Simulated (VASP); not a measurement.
**NbAs: single point with PBE**

NbAs:

```
CELL_PARAMETERS angstrom
3.68189 0.00000 0.00000
0.00000 3.68189 0.00000
0.00000 0.00000 11.32619
ATOMIC_POSITIONS crystal
Nb 0.50000 0.50000 0.99727
Nb 0.50000 0.00000 0.24727
Nb 0.00000 0.00000 0.49727
Nb 0.00000 0.50000 0.74727
As 0.00000 0.00000 0.91873
As 0.00000 0.50000 0.16873
As 0.50000 0.50000 0.41873
As 0.50000 0.00000 0.66873
```

This cell differs from its parent crystal: biaxial strain in the a-b plane: +6.0 %.

```yaml
Program: VASP 6.6.1
Task: single point
Functional: PBE
Potentials_or_basis: VASP PAW PBE potentials, release 64 (Nb_sv, As)
Cutoff: 500 eV
k_mesh: 10 × 10 × 4
Occupations: gaussian, width 0.1 eV
Spin: no spin polarisation
```

The pressure is -11.7 GPa and the largest force is 0.013 eV/Å. The band gap on the k mesh is zero (bands 36 and 37 overlap by 0.05 eV).

Forces on the atoms (eV/Å):
```
Nb   0.000  0.000 -0.013
Nb   0.000  0.000 -0.013
Nb   0.000  0.000 -0.013
Nb   0.000  0.000 -0.013
As   0.000  0.000  0.013
As   0.000  0.000  0.013
As   0.000  0.000  0.013
As   0.000  0.000  0.013
```

Stress tensor (GPa, compression positive):
```
-16.19   0.00   0.00
  0.00 -16.19   0.00
  0.00   0.00  -2.63
```

Levels at points of the mesh, in eV from the Fermi level:
```
           k point  band 33  band 34  band 35  band 36  band 37  band 38  band 39  band 40
(0.00, 0.00, 0.00)    -1.42    -1.01    -1.01    -0.96     0.28     0.63     0.63     1.02
(0.50, 0.00, 0.00)    -1.00    -1.00    -0.20    -0.20     0.38     0.38     1.33     1.33
(0.50, 0.50, 0.00)    -0.69    -0.69    -0.69    -0.69     1.73     1.73     1.73     1.73
(0.00, 0.00, 0.50)    -1.21    -1.21    -1.20    -1.20     0.38     0.38     0.90     0.90
(0.50, 0.00, 0.50)    -0.89    -0.89    -0.04    -0.04     0.28     0.28     1.11     1.11
(0.50, 0.50, 0.50)    -0.69    -0.69    -0.69    -0.69     1.75     1.75     1.75     1.75
```

Run time: 9.3 min on 1 thread of Oxide Virtual Turin-like Processor (shared host), peak memory 0.42 GiB.

Caveat: the cell differs from its parent crystal (biaxial strain in the a-b plane: +6.0 %); the stress differs along the axes, from -16 to -3 GPa.
